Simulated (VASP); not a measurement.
# Ga (I-43d) in VASP: further runs, part 2 of 2

VASP 6.6.1. Earlier steps stand in the parts before.

## (3) Single point, PBE (17.25 Å³/atom)

This run uses another cell than the first one, of 17.25 Å³/atom.

Input file INCAR:

```
PREC = Accurate
ENCUT = 520
EDIFF = 1E-6
ISMEAR = 0
SIGMA = 0.1
LREAL = False
LASPH = True
NELM = 80
ALGO = Fast
ISIF = 2
LWAVE = False
LCHARG = False
GGA = PE
NBANDS = 48
```

Input file KPOINTS:

```
Automatic mesh
0
Gamma
  8 8 8
```

Input file POSCAR:

```
Ga
1.0
   -2.9576454092      2.9576454092      2.9576454092
    2.9576454092     -2.9576454092      2.9576454092
    2.9576454092      2.9576454092     -2.9576454092
Ga
6
Direct
    0.2500000000      0.1250000000      0.8750000000
    0.1250000000      0.8750000000      0.2500000000
    0.7500000000      0.3750000000      0.6250000000
    0.8750000000      0.2500000000      0.1250000000
    0.6250000000      0.7500000000      0.3750000000
    0.3750000000      0.6250000000      0.7500000000
```

Potentials or basis: VASP PAW PBE potentials, release 64 (Ga_d).

Launch:

```sh
$ cat potpaw_PBE.64/Ga_d/POTCAR > POTCAR
$ mpirun -np 1 vasp_std > vasp.out
```

OUTCAR:

```text
PREC = Accurate
   ENCUT = 520
   EDIFF = 1E-6
   ISMEAR = 0
   LREAL = False
   LASPH = True
   NELM = 80
   ISIF = 2
   GGA = PE

 ion  position               nearest neighbor table
   1  0.250  0.125  0.875-   4 2.77   5 2.77   2 2.77   4 2.77   6 2.77   2 2.77   6 2.77   5 2.77

   2  0.125  0.875  0.250-   4 2.77   1 2.77   1 2.77   4 2.77   5 2.77   3 2.77   3 2.77   5 2.77

   3  0.750  0.375  0.625-   6 2.77   2 2.77   4 2.77   5 2.77   6 2.77   4 2.77   5 2.77   2 2.77

   4  0.875  0.250  0.125-   2 2.77   6 2.77   1 2.77   2 2.77   3 2.77   3 2.77   1 2.77   6 2.77
[... 1438 lines left out ...]
  -------------------------------------------------------------------------------------
  Total        3.8004359      3.8004359      3.8004359      0.0000000     -0.0000000      0.0000000
  in kB       58.8363455     58.8363455     58.8363455      0.0000000     -0.0000000      0.0000000
  external PRESSURE =      58.8363455 kB  Pullay stress =       0.0000000 kB

 VOLUME and BASIS-vectors are now :
 -----------------------------------------------------------------------------
  energy-cutoff  :      520.00
  volume of cell :      103.49
      direct lattice vectors                 reciprocal lattice vectors
    -2.957645409  2.957645409  2.957645409     0.000000000  0.169053396  0.169053396
     2.957645409 -2.957645409  2.957645409     0.169053396  0.000000000  0.169053396
     2.957645409  2.957645409 -2.957645409     0.169053396  0.169053396  0.000000000

 POSITION                                       TOTAL-FORCE (eV/Angst)
 -----------------------------------------------------------------------------------
      2.21823      2.95765     -1.47882         0.000000      0.000000     -0.000000
      2.95765     -1.47882      2.21823         0.000000      0.000000      0.000000
      0.73941      2.95765      1.47882        -0.000000     -0.000000     -0.000000
     -1.47882      2.21823      2.95765        -0.000000     -0.000000      0.000000
      1.47882      0.73941      2.95765         0.000000      0.000000     -0.000000
      2.95765      1.47882      0.73941         0.000000     -0.000000     -0.000000
 -----------------------------------------------------------------------------------
    total drift:                               -0.000000     -0.000000     -0.000000

  FREE ENERGIE OF THE ION-ELECTRON SYSTEM (eV)
  ---------------------------------------------------
  free  energy   TOTEN  =       -17.1087950651 eV

  energy  without entropy=      -17.0949975773  energy(sigma->0) =      -17.10189632
```

Run time: 1.8 min. Hardware: 1 thread of Intel Xeon 6975P-C (Granite Rapids), shared host; peak memory 0.28 GiB.

What came out:

```yaml
Free_energy: -17.1088 eV
Pressure: 5.9 GPa
Band_gap_on_the_k_mesh: zero (bands 39 and 40 overlap by 4.03 eV)
```

Levels at points of the mesh, in eV from the Fermi level:
| k point | band 37 | band 38 | band 39 | band 40 | band 41 | band 42 |
| --- | --- | --- | --- | --- | --- | --- |
| (0.00, 0.00, 0.00) | -2.47 | -2.47 | -2.47 | -2.08 | -2.08 | -2.08 |
| (0.50, 0.00, 0.00) | -0.96 | -0.96 | -0.31 | -0.31 | 3.02 | 3.02 |
| (0.50, 0.50, 0.50) | 1.46 | 1.46 | 1.68 | 1.68 | 1.68 | 1.68 |

Caveat: the cell stands under pressure.

## (4) Single point, PBE (17.82 Å³/atom)

This run uses another cell than the first one, of 17.82 Å³/atom.

Input file INCAR:

```
ALGO = Fast ; EDIFF = 1E-6
ENCUT = 520 ; GGA = PE
ISIF = 2 ; ISMEAR = 0
LASPH = True ; LCHARG = True
LELF = True ; LREAL = False
LVHAR = True ; LWAVE = False
NBANDS = 48 ; NELM = 100
PREC = Accurate ; SIGMA = 0.1
```

Input file KPOINTS:

```
k-points
0
Gamma
  8 8 8
```

POSCAR, as its differences from that of step 3:

```diff
@@ -2,5 +2,5 @@
 1.0
-   -2.9576454092      2.9576454092      2.9576454092
-    2.9576454092     -2.9576454092      2.9576454092
-    2.9576454092      2.9576454092     -2.9576454092
+   -2.9897962478      2.9897962478      2.9897962478
+    2.9897962478     -2.9897962478      2.9897962478
+    2.9897962478      2.9897962478     -2.9897962478
 Ga
```

Launch:

```sh
$ cat potpaw_PBE.64/Ga_d/POTCAR > POTCAR
$ mpirun -np 1 vasp_std > vasp.out
```

Wall time 1.8 min (1 thread of Intel Xeon 6975P-C (Granite Rapids), shared host); peak memory 0.29 GiB.

It converged, with:

```yaml
Free_energy: -17.2086 eV
Pressure: 3.5 GPa
Band_gap_on_the_k_mesh: zero (bands 39 and 40 overlap by 3.89 eV)
```

Levels at points of the mesh, in eV from the Fermi level:
| k point | band 37 | band 38 | band 39 | band 40 | band 41 | band 42 |
| --- | --- | --- | --- | --- | --- | --- |
| (0.00, 0.00, 0.00) | -2.35 | -2.35 | -2.35 | -1.97 | -1.97 | -1.97 |
| (0.50, 0.00, 0.00) | -0.90 | -0.90 | -0.35 | -0.35 | 2.97 | 2.97 |
| (0.50, 0.50, 0.50) | 1.46 | 1.46 | 1.64 | 1.64 | 1.64 | 1.64 |

Caveat: the cell stands under pressure.

## (5) Single point, PBE (18.39 Å³/atom)

This run uses another cell than the first one, of 18.39 Å³/atom.

Input file INCAR:

```
ALGO = Fast
EDIFF = 1E-6
ENCUT = 520
GGA = PE
ISIF = 2
ISMEAR = 0
LASPH = T
LCHARG = F
LREAL = F
LWAVE = F
NBANDS = 48
NELM = 80
PREC = Accurate
SIGMA = 0.1
```

KPOINTS is that of step 4.

POSCAR, as its differences from that of step 4:

```diff
@@ -2,5 +2,5 @@
 1.0
-   -2.9897962478      2.9897962478      2.9897962478
-    2.9897962478     -2.9897962478      2.9897962478
-    2.9897962478      2.9897962478     -2.9897962478
+   -3.0212701001      3.0212701001      3.0212701001
+    3.0212701001     -3.0212701001      3.0212701001
+    3.0212701001      3.0212701001     -3.0212701001
 Ga
```

Launch:

```sh
$ cat potpaw_PBE.64/Ga_d/POTCAR > POTCAR
$ mpirun -np 1 vasp_std > vasp.out
```

It took 1.7 min on 1 thread of Intel Xeon 6975P-C (Granite Rapids), shared host; peak memory 0.29 GiB.

Results (log left out):

* Free energy: -17.2639 eV
* Pressure: 1.6 GPa
* Band gap on the k mesh: zero (bands 39 and 40 overlap by 3.76 eV)

Levels at points of the mesh, in eV from the Fermi level:
```
           k point  band 37  band 38  band 39  band 40  band 41  band 42
(0.00, 0.00, 0.00)    -2.24    -2.24    -2.24    -1.88    -1.88    -1.88
(0.50, 0.00, 0.00)    -0.84    -0.84    -0.39    -0.39     2.91     2.91
(0.50, 0.50, 0.50)     1.47     1.47     1.60     1.60     1.60     1.60
```

## (6) Single point, PBE

This run uses another cell than the first one, of 18.95 Å³/atom.

Input file INCAR:

```
PREC = Accurate ; ENCUT = 520
EDIFF = 1E-7 ; ISMEAR = 0
SIGMA = 0.1 ; LREAL = False
LASPH = True ; NELM = 100
ALGO = Fast ; ISIF = 2
LWAVE = False ; LCHARG = False
GGA = PE ; NBANDS = 48
```

Input file KPOINTS:

```
Automatic mesh
0
Gamma
  8 8 8
```

POSCAR, as its differences from that of step 5:

```diff
@@ -2,5 +2,5 @@
 1.0
-   -3.0212701001      3.0212701001      3.0212701001
-    3.0212701001     -3.0212701001      3.0212701001
-    3.0212701001      3.0212701001     -3.0212701001
+   -3.0521015163      3.0521015163      3.0521015163
+    3.0521015163     -3.0521015163      3.0521015163
+    3.0521015163      3.0521015163     -3.0521015163
 Ga
```

Potentials or basis: VASP PAW PBE potentials, release 64 (Ga_d).

Launch:

```sh
$ cat potpaw_PBE.64/Ga_d/POTCAR > POTCAR
$ mpirun -np 1 vasp_std > vasp.out
```

It took 2.6 min on 1 thread of Intel Xeon 6975P-C (Granite Rapids), shared host; peak memory 0.28 GiB.

Results (log left out):

- Free energy: -17.2819 eV
- Pressure: 0.1 GPa
- Band gap on the k mesh: zero (bands 39 and 40 overlap by 3.63 eV)

Levels at points of the mesh, in eV from the Fermi level:
| k point | band 37 | band 38 | band 39 | band 40 | band 41 | band 42 |
| --- | --- | --- | --- | --- | --- | --- |
| (0.00, 0.00, 0.00) | -2.14 | -2.14 | -2.14 | -1.79 | -1.79 | -1.79 |
| (0.50, 0.00, 0.00) | -0.79 | -0.79 | -0.43 | -0.43 | 2.85 | 2.85 |
| (0.50, 0.50, 0.50) | 1.46 | 1.46 | 1.56 | 1.56 | 1.56 | 1.56 |

## (7) Summary

```tsv
cell	further INCAR settings	gap on the mesh (eV)	pressure (GPa)
a = 5.066 Å, angles 109.5°, 6 atoms	ALGO = Fast; EDIFF = 1e-07; NBANDS = 48	none	8.6
a = 5.123 Å, angles 109.5°, 6 atoms	ALGO = Fast; EDIFF = 1e-06; NBANDS = 48	none	5.9
a = 5.178 Å, angles 109.5°, 6 atoms	ALGO = Fast; EDIFF = 1e-06; NBANDS = 48	none	3.5
a = 5.233 Å, angles 109.5°, 6 atoms	ALGO = Fast; EDIFF = 1e-06; NBANDS = 48	none	1.6
a = 5.286 Å, angles 109.5°, 6 atoms	ALGO = Fast; EDIFF = 1e-07; NBANDS = 48	none	0.1
```

Alike in all rows: task single point; level PBE; potentials or basis VASP PAW PBE potentials, release 64 (Ga_d); no spin polarisation; k mesh 8 × 8 × 8; cutoff (eV) 520; smearing gaussian 0.1 eV.

Caveats: the cell stands under pressure (at least some runs).

Absolute energies hang on the potentials; compare differences alone.
